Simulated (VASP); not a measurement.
# Ta15Se8 (a cell with a defect) in VASP: single point with PBE

Aim: the single point of Ta15Se8 (a cell with a defect) with PBE.

Program: VASP 6.6.1. These are calculated values, not measurements. Logs are shortened: lines on timing, memory, paths and dates and some standing lists are left out, and cuts for length are marked.

## Step 1: The cell of the first run

The cell holds a defect, 23 atoms: a = 6.718 Å, b = 6.718 Å, c = 9.786 Å, α = 90.00°, β = 90.00°, γ = 90.00°.

## Step 2: Single point, PBE

Contents of INCAR:

```
ALGO = Normal
EDIFF = 1E-6
ENCUT = 400
GGA = PE
GGA_COMPAT = False
ISIF = 2
ISMEAR = 0
LASPH = True
LCHARG = False
LREAL = False
LWAVE = False
NBANDS = 124
NELM = 120
PREC = Accurate
SIGMA = 0.1
```

Contents of KPOINTS:

```
k-points
0
Gamma
  2 2 2
```

Contents of POSCAR:

```
Ta15Se8
1.0
    6.7181240000      0.0000000000      0.0000000000
    0.0000000000      6.7181240000      0.0000000000
    0.0000000000      0.0000000000      9.7855690000
Ta Se
15 8
Direct
    0.1221346912      0.1287454653      0.7520850346
    0.3831544342      0.3731424130      0.2400216073
    0.3780428882      0.3849663984      0.9223405404
    0.1218072188      0.6331569647      0.7619412831
    0.3825314924      0.8683491106      0.2567076069
    0.1224108099      0.6226172664      0.0759550109
    0.2053500352      1.0455301212      1.0226092116
    0.6177233406      0.1290730865      0.7619412831
    0.8828975172      0.3679838300      0.2399165547
    0.6282628901      0.1284696442      0.0759549087
    0.8768251375      0.3740553166      0.9263796515
    0.6185403842      0.6323400699      0.7579432530
    0.8777386366      0.8677266153      0.2400221183
    0.6157845553      0.6350957499      0.0741349839
    0.8659139069      0.8728374171      0.9223406426
    0.1270281704      0.1238522838      0.3618047147
    0.3710707037      0.3835201613      0.6344435362
    0.1271919066      0.6182795971      0.3650512300
    0.3712633170      0.8796166906      0.6358737034
    0.6326010059      0.1236882499      0.3650509235
    0.8689507666      0.3819293898      0.6335450703
    0.6344856094      0.6163951425      0.3704403903
    0.8673596974      0.8798098993      0.6344435362
```

Potentials or basis: VASP PAW PBE potentials, release 64 (Ta_pv, Se).

Command:

```sh
$ cat potpaw_PBE.64/Ta_pv/POTCAR potpaw_PBE.64/Se/POTCAR > POTCAR
$ mpirun -np 1 vasp_std > vasp.out
```

OUTCAR:

```text
EDIFF = 1E-6
   ENCUT = 400
   GGA = PE
   ISIF = 2
   ISMEAR = 0
   LASPH = True
   LREAL = False
   NELM = 120
   PREC = Accurate

 ion  position               nearest neighbor table
   1  0.122  0.129  0.752-  19 2.63  23 2.66  17 2.66  21 2.67   7 2.76  11 2.89  15 2.95   3 2.95
                             4 3.33   8 3.33   8 3.39   4 3.39
   2  0.383  0.373  0.240-  20 2.67  22 2.67  18 2.68  16 2.68  10 2.83  14 2.86   6 2.91   3 3.11
                             7 3.29   5 3.33   9 3.36   9 3.36   5 3.40
   3  0.378  0.385  0.922-   7 2.74  14 2.75   6 2.79  17 2.82  12 2.82   8 2.83  10 2.84   4 2.86
                             1 2.95   2 3.11  11 3.35  11 3.37
   4  0.122  0.633  0.762-  19 2.66  17 2.68  23 2.69  21 2.70  15 2.83   3 2.86  11 2.89   6 3.07
                             1 3.33  12 3.34  12 3.38   1 3.39
   5  0.383  0.868  0.257-  20 2.62  18 2.62  16 2.64  22 2.64   7 2.84  14 2.85  10 2.98   6 2.98
                             2 3.33  13 3.33  13 3.40   2 3.40
   6  0.122  0.623  0.076-  11 2.77   3 2.79  13 2.83  18 2.83  15 2.84   9 2.84   2 2.91   7 2.94
                             5 2.98   4 3.07  14 3.32  14 3.40
   7  0.205  0.046  0.023-  15 2.74   3 2.74   1 2.76   5 2.84   6 2.94  10 2.94  11 3.26  13 3.29
                             2 3.29
   8  0.618  0.129  0.762-  19 2.66  23 2.68  17 2.69  21 2.70   3 2.83  15 2.86  11 2.89  10 3.07
                             1 3.33  12 3.34  12 3.38   1 3.39
   9  0.883  0.368  0.240-  16 2.61  18 2.65  20 2.65  22 2.68   6 2.84  10 2.84  14 3.01  11 3.07
                            13 3.36   2 3.36   2 3.36  13 3.36
  10  0.628  0.128  0.076-  11 2.77  15 2.79   2 2.83  20 2.83   3 2.84   9 2.84  13 2.91   7 2.94
                             5 2.98   8 3.07  14 3.32  14 3.40
  11  0.877  0.374  0.926-   6 2.77  10 2.77  21 2.87  14 2.87   4 2.89   8 2.89   1 2.89  12 2.96
                             9 3.07   7 3.26  15 3.35   3 3.35   3 3.37  15 3.37
  12  0.619  0.632  0.758-  19 2.64  23 2.65  17 2.65  21 2.67  15 2.82   3 2.82  11 2.96  14 3.09
                             8 3.34   4 3.34   4 3.38   8 3.38
  13  0.878  0.868  0.240-  18 2.67  22 2.67  20 2.68  16 2.68   6 2.83  14 2.86  10 2.91  15 3.11
                             7 3.29   5 3.33   9 3.36   9 3.36   5 3.40
  14  0.616  0.635  0.074-  15 2.75   3 2.75   5 2.85   2 2.86  13 2.86  11 2.87  22 2.90   9 3.01
                            12 3.09   6 3.32  10 3.32  10 3.40   6 3.40
  15  0.866  0.873  0.922-   7 2.74  14 2.75  10 2.79  23 2.82  12 2.82   4 2.83   6 2.84   8 2.86
                             1 2.95  13 3.11  11 3.35  11 3.37
  16  0.127  0.124  0.362-   9 2.61   5 2.64  13 2.68   2 2.68
  17  0.371  0.384  0.634-  12 2.65   1 2.66   4 2.68   8 2.69   3 2.82
  18  0.127  0.618  0.365-   5 2.62   9 2.65  13 2.67   2 2.68   6 2.83
  19  0.371  0.880  0.636-   1 2.63  12 2.64   4 2.66   8 2.66
  20  0.633  0.124  0.365-   5 2.62   9 2.65   2 2.67  13 2.68  10 2.83
  21  0.869  0.382  0.634-   1 2.67  12 2.67   8 2.70   4 2.70  11 2.87
  22  0.634  0.616  0.370-   5 2.64   2 2.67  13 2.67   9 2.68  14 2.90
  23  0.867  0.880  0.634-  12 2.65   1 2.66   8 2.68   4 2.69  15 2.82

  LATTYP: Found a simple tetragonal cell.
 ALAT       =     6.7181240000
 C/A-ratio  =     1.4565924952

  Lattice vectors:

 A1 = (   6.7181240000,   0.0000000000,   0.0000000000)
 A2 = (   0.0000000000,   6.7181240000,   0.0000000000)
 A3 = (   0.0000000000,   0.0000000000,   9.7855690000)

Analysis of symmetry for initial positions (statically):
=====================================================================
 Subroutine PRICEL returns:
 Original cell was already a primitive cell.

 Routine SETGRP: Setting up the symmetry group for a
 simple tetragonal supercell.

 Subroutine GETGRP returns: Found  2 space group operations
 (whereof  1 operations were pure point group operations)
 out of a pool of 16 trial point group operations.

The static configuration has the point symmetry C_1 .
 The point group associated with its full space group is C_1h.

Analysis of symmetry for dynamics (positions and initial velocities):
=====================================================================
 Subroutine PRICEL returns:
 Original cell was already a primitive cell.

 Routine SETGRP: Setting up the symmetry group for a
 simple tetragonal supercell.

 Subroutine GETGRP returns: Found  2 space group operations
 (whereof  1 operations were pure point group operations)
 out of a pool of 16 trial point group operations.

[... 73 lines left out ...]

 KPOINTS: k-points

Automatic generation of k-mesh.
 Grid dimensions read from file:
 generate k-points for:    2    2    2

 Generating k-lattice:

  Cartesian coordinates                     Fractional coordinates (reciprocal lattice)
     0.074425539  0.000000000  0.000000000     0.500000000  0.000000000  0.000000000
     0.000000000  0.074425539  0.000000000     0.000000000  0.500000000  0.000000000
     0.000000000  0.000000000  0.051095649     0.000000000  0.000000000  0.500000000

  Length of vectors
     0.074425539  0.074425539  0.051095649

  Shift w.r.t. Gamma in fractional coordinates (k-lattice)
     0.000000000  0.000000000  0.000000000

 Subroutine IBZKPT returns following result:
 ===========================================

 Found      6 irreducible k-points:

 Following reciprocal coordinates:
            Coordinates               Weight
  0.000000  0.000000  0.000000      1.000000
  0.500000  0.000000  0.000000      2.000000
  0.500000  0.500000  0.000000      1.000000
  0.000000  0.000000  0.500000      1.000000
  0.500000  0.000000  0.500000      2.000000
  0.500000  0.500000  0.500000      1.000000
   k-points           NKPTS =      6   k-points in BZ     NKDIM =      6   number of bands    NBANDS=    124
   number of dos      NEDOS =    301   number of ions     NIONS =     23
   total plane-waves  NPLWV = 147456
   dimension x,y,z NGX =    48 NGY =   48 NGZ =   64
   dimension x,y,z NGXF=    96 NGYF=   96 NGZF=  128
   ions per type =              15   8
   NGX,Y,Z   is equivalent  to a cutoff of  11.88, 11.88, 10.87 a.u.
   NGXF,Y,Z  is equivalent  to a cutoff of  23.76, 23.76, 21.75 a.u.
 SYSTEM =  unknown system
   PREC   = accura    normal or accurate (medium, high low for compatibility)
   ISTART =      0    job   : 0-new  1-cont  2-samecut
   ICHARG =      2    charge: 1-file 2-atom 10-const
   ISPIN  =      1    spin polarized calculation?
   LNONCOLLINEAR =      F non collinear calculations
   LSORBIT =      F    spin-orbit coupling
   LASPH  =      T    aspherical Exc in radial PAW
   ENCUT  =  400.0 eV  29.40 Ry    5.42 a.u.  10.96 10.96 15.96*2*pi/ulx,y,z
   NELM   =    120;   NELMIN=  2; NELMDL= -5     # of ELM steps
   EDIFF  = 0.1E-05   stopping-criterion for ELM
   LREAL  =      F    real-space projection
   EDIFFG = 0.1E-04   stopping-criterion for IOM
   NSW    =      0    number of steps for IOM
   IBRION =     -1    ionic relax: 0-MD 1-quasi-New 2-CG
   NFREE  =      0    steps in history (QN), initial steepest desc. (CG)
   ISIF   =      2    stress and relaxation
   ISYM   =      2    0-nonsym 1-usesym 2-fastsym
   POTIM  = 0.5000    time-step for ionic-motion
   TEBEG  =    0.0;   TEEND  =   0.0 temperature during run
   PSTRESS=    0.0 pullay stress
   NELECT =     213.0000    total number of electrons
   NUPDOWN=      -1.0000    fix difference up-down
   EMIN   =  10.00;   EMAX   =-10.00  energy-range for DOS
   EFERMI =   0.00;   METHOD = LEGACY
   ISMEAR =     0;   SIGMA  =   0.10  broadening in eV -4-tet -1-fermi 0-gaus
   EFERMI_NEDOS =   21; number of points for ismear=-14 and -15
   IALGO  =     38    algorithm
   IMIX   =      4    mixing-type and parameters
     AMIX     =   0.40;   BMIX     =  1.00
     AMIX_MAG =   1.60;   BMIX_MAG =  1.00
  volume/ion in A,a.u.               =      19.20       129.58
  Fermi-wavevector in a.u.,A,eV,Ry     =   1.283829  2.426086 22.425367  1.648218
  Thomas-Fermi vector in A             =   2.416059
   LORBIT       =      0    0 simple, 1 ext, 2 COOP (PROOUT), +10 PAW based schemes
   GGA     = PE    functional components
   LHFCALC =     F    Hartree Fock is set to
   AEXX    =    0.0000 exact exchange contribution
   IVDW    =     0    specifies the selected vdW correction
   LEPSILON=     F    determine dielectric tensor
   LRPA    =     F    only Hartree local field effects (RPA)
 non-spin polarized calculation
 Gauss-broadening in eV      SIGMA  =   0.10
  energy-cutoff  :      400.00
  volume of cell :      441.65
 maximum number of plane-waves:      8056
 NGX is ok and might be reduce to    48
   NGX = 21   NGY = 21   NGZ = 31

 number of electron     213.0000008 magnetization

 Free energy of the ion-electron system (eV)
  ---------------------------------------------------
  ext. energy  EPLUGINS =         0.00000000
  ---------------------------------------------------
  free energy    TOTEN  =      -211.61343383 eV

  energy without entropy =     -211.55619505  energy(sigma->0) =     -211.58481444

 E-fermi :   6.0964     XC(G=0): -11.6159

 val. band max:        6.0848116402   @ k =   0.0000   0.0000   0.5000
 cond. band min:       6.1336941042   @ k =   0.0000   0.0000   0.0000
 fundamental gap:      0.0488824639
 Fermi energy:         6.0963556675

 k-point     1 :       0.0000    0.0000    0.0000
  band No.  band energies     occupation
      1     -29.0788      2.00000
      2     -29.0636      2.00000
      3     -29.0376      2.00000
      4     -29.0360      2.00000
      5     -29.0246      2.00000
      6     -29.0127      2.00000
[... 715 lines left out ...]
    117       7.4274      0.00000
    118       7.5597      0.00000
 [bands above 118 left out]

------------------------ aborting loop because EDIFF is reached ----------------------------------------

  FORCE on cell =-STRESS in cart. coord.  units (eV):
  Direction    XX          YY          ZZ          XY          YZ          ZX
  --------------------------------------------------------------------------------------
  -------------------------------------------------------------------------------------
  Total        9.2665514      9.2665514      9.8912178      3.6676117     -0.9014867      0.9014845
  in kB       33.6160441     33.6160441     35.8821315     13.3049061     -3.2703014      3.2702935
  external PRESSURE =      34.3714066 kB  Pullay stress =       0.0000000 kB

 VOLUME and BASIS-vectors are now :
 -----------------------------------------------------------------------------
  energy-cutoff  :      400.00
  volume of cell :      441.65
      direct lattice vectors                 reciprocal lattice vectors
     6.718124000  0.000000000  0.000000000     0.148851078  0.000000000  0.000000000
     0.000000000  6.718124000  0.000000000     0.000000000  0.148851078  0.000000000
     0.000000000  0.000000000  9.785569000     0.000000000  0.000000000  0.102191298

 POSITION                                       TOTAL-FORCE (eV/Angst)
 -----------------------------------------------------------------------------------
      0.82052      0.86493      7.35958         0.027951     -0.027951      0.010791
      2.57408      2.50682      2.34875        -0.006241     -0.015423     -0.008691
      2.53974      2.58625      9.02563         0.006892     -0.006604     -0.005290
      0.81832      4.25363      7.45603        -0.002555     -0.001727      0.006495
      2.56989      5.83368      2.51203        -0.007273      0.007273      0.004637
      0.82237      4.18282      0.74326         0.012280     -0.005865     -0.013344
[... 15 lines left out ...]
      4.26255      4.14102      3.62497         0.002273     -0.002273      0.024941
      5.82703      5.91067      6.20839         0.006683      0.007964     -0.035551
 -----------------------------------------------------------------------------------
    total drift:                                0.000581      0.000525      0.002325

  FREE ENERGIE OF THE ION-ELECTRON SYSTEM (eV)
  ---------------------------------------------------
  free  energy   TOTEN  =      -211.6134338338 eV

  energy  without entropy=     -211.5561950519  energy(sigma->0) =     -211.58481444
```

It took 15 min on 1 thread of Oxide Virtual Turin-like, shared host; peak memory 0.41 GiB.

Results:

| Property | Result |
| --- | --- |
| Free energy | -211.6134 eV |
| Pressure | 3.4 GPa |
| Largest force | 0.119 eV/Å |
| Band gap on the k mesh | zero (an odd number of electrons rules out a gap without spin polarisation) |

Forces on the atoms (eV/Å):
```
Ta   0.028 -0.028  0.011
Ta  -0.006 -0.015 -0.009
Ta   0.007 -0.007 -0.005
Ta  -0.003 -0.002  0.006
Ta  -0.007  0.007  0.005
Ta   0.012 -0.006 -0.013
Ta  -0.078  0.078  0.045
Ta   0.002  0.003  0.006
Ta   0.011 -0.011 -0.074
Ta   0.006 -0.012 -0.013
Ta  -0.008  0.008  0.013
Ta   0.003 -0.003  0.035
Ta   0.015  0.006 -0.009
Ta   0.009 -0.009 -0.025
Ta   0.007 -0.007 -0.005
Se   0.009 -0.009  0.031
Se  -0.008 -0.007 -0.036
Se   0.001  0.006  0.042
Se   0.000  0.000 -0.013
Se  -0.006 -0.001  0.042
Se  -0.003  0.003 -0.025
Se   0.002 -0.002  0.025
Se   0.007  0.008 -0.036
```

Caveat: the k points lie up to 0.47 Å⁻¹ apart, too coarse for converged energies and pressures of a metal; spin-orbit coupling is left out, which moves the levels of the heavy elements.

The gap in the log of VASP goes by the Fermi energy; the results here count the filled bands.